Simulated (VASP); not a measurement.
The system is KBr.

```
CELL_PARAMETERS angstrom
0.00000 3.30249 3.30249
3.30249 0.00000 3.30249
3.30249 3.30249 0.00000
ATOMIC_POSITIONS crystal
K 0.00000 0.00000 0.00000
Br 0.50000 0.50000 0.50000
```

Base run:

- Program: VASP 6.6.1
- Functional: HSE06
- Potentials or basis: VASP PAW PBE potentials, release 64 (K_sv, Br)
- Cutoff: 520 eV
- k mesh: 4 × 4 × 4
- Occupations: gaussian, width 0.01 eV
- Spin: no spin polarisation

Its results: band gap on the k mesh 5.59 eV; pressure 0.4 GPa.

The run is repeated on the same cell with these changes: functional from HSE06 to r2SCAN. What comes out?

Band gap on the k mesh 5.07 eV; pressure 0.0 GPa.

Caveats: the PAW data sets were made with another functional, which shifts forces and pressure a little.

Run times: of two timed runs behind this (inputs of 2 atoms), the shorter took 44 s of wall time and the longer 7.1 min, on one MPI rank of Intel Xeon Platinum 8488C (Sapphire Rapids). The hosts were shared, so the times are rough.
